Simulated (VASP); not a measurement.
Set up this calculation in VASP 6.6.1, as the native input.

```yaml
Task: relaxation of cell and atoms
Functional: PBE
Potentials_or_basis: VASP PAW PBE potentials, release 64 (Mg)
Cutoff: 600 eV
k_mesh: 6 × 6 × 2
Occupations: gaussian, width 0.1 eV
Spin: no spin polarisation
Dipole_correction: no
Further_INCAR_settings: ALGO = Normal; EDIFF = 1e-07; IBRION = 2; EDIFFG = -0.0325; NSW = 90; ISIF = 3
```

The structure of Mg lies in POSCAR:

```
Mg
1.0
    3.1844317328      0.0000000000      0.0000000000
   -1.5922158664      2.7577987773      0.0000000000
    0.0000000000      0.0000000000     15.2307071590
Mg
5
Direct
    0.0000000000      0.0000000000      0.8405915368
    0.6666666667      0.3333333333      0.6693208084
    0.0000000000      0.0000000000      0.5000000000
    0.6666666667      0.3333333333      0.3306791916
    0.0000000000      0.0000000000      0.1594084632
```

One way to write it, as run:

INCAR

```
PREC = Accurate ; ENCUT = 600
EDIFF = 1E-7 ; ISMEAR = 0
SIGMA = 0.1 ; LREAL = F
LASPH = T ; NELM = 120
ALGO = Normal ; ISIF = 3
LWAVE = F ; LCHARG = F
GGA = PE ; IBRION = 2
NSW = 90 ; EDIFFG = -0.0325
GGA_COMPAT = F ; NELMIN = 4
```

KPOINTS

```
regular mesh
0
Gamma
  6 6 2
```

Potentials or basis: VASP PAW PBE potentials, release 64 (Mg).

Command:

```bash
$ cat potpaw_PBE.64/Mg/POTCAR > POTCAR
$ mpirun -np 1 vasp_std > vasp.out
```

Results of the run:

| Quantity | Value |
| --- | --- |
| Relaxed volume | 23.50 Å³/atom |
| Relaxed cell | a = 3.160 Å, b = 3.160 Å, c = 13.584 Å, α = 90.00°, β = 90.00°, γ = 120.00° |
| Space group after relaxing (to 0.05 Å) | P-6m2 (No. 187) |
| Energy gained by relaxing | 47.6 meV/atom |
| Ionic steps | 34 |
| Pressure after relaxing | 0.1 GPa |
| Largest force after relaxing | 0.025 eV/Å |
| Band gap on the k mesh | zero (band 5 reaches 2.70 eV, above the bottom of band 6 at 0.75 eV) |

Caveat: the k points lie up to 0.38 Å⁻¹ apart in the final cell.

It took 12 min on 1 thread of Intel Xeon 6975P-C, on a shared host, peak memory 0.31 GiB.
